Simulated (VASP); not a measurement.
Wanted: the native input for a VASP 6.6.1 run.

```
Task                   : single point
Functional             : PBEsol
Dispersion             : D3(BJ)
Potentials or basis    : VASP PAW PBE potentials, release 64 (Li_sv)
Cutoff                 : 750 eV
k mesh                 : 18 × 18 × 18
Occupations            : gaussian, width 0.1 eV
Spin                   : no spin polarisation
Dipole correction      : no
Further INCAR settings : ALGO = Normal; EDIFF = 1e-06; NBANDS = 8
```

The structure of Li lies in POSCAR:

```
Li
1.0
    0.0000000000      1.9543018576      1.9543018576
    1.9543018576      0.0000000000      1.9543018576
    1.9543018576      1.9543018576      0.0000000000
Li
1
Direct
    0.0000000000      0.0000000000      0.0000000000
```

This isn't the form of Li at room conditions, which is bcc.

One way to write it, as run:

INCAR

```
SYSTEM = Li
ALGO = Normal ; EDIFF = 1E-6
ENCUT = 750 ; GGA = PS
GGA_COMPAT = .FALSE. ; ISIF = 2
ISMEAR = 0 ; IVDW = 12
LASPH = .TRUE. ; LCHARG = .TRUE.
LELF = .TRUE. ; LREAL = .FALSE.
LVHAR = .TRUE. ; LWAVE = .FALSE.
NBANDS = 8 ; NELM = 120
PREC = Accurate ; SIGMA = 0.1
```

KPOINTS

```
k-points
0
G
  18 18 18
  0 0 0
```

Potentials or basis: VASP PAW PBE potentials, release 64 (Li_sv).

Command:

```sh
$ cat potpaw_PBE.64/Li_sv/POTCAR > POTCAR
$ mpirun -np 1 vasp_std > vasp.out
```

It gave:

```json
{
  "Pressure": "4.3 GPa",
  "Band gap on the k mesh": "zero (an odd number of electrons rules out a gap without spin polarisation)",
  "Dispersion energy per atom": "-0.204 eV"
}
```

Caveat: the cell stands under pressure; the PAW data sets were made with another functional, which shifts forces and pressure a little.

Run time: 24 s on 1 thread of Intel(R) Xeon(R) Processor (Emerald Rapids) (shared host), peak memory 0.18 GiB.
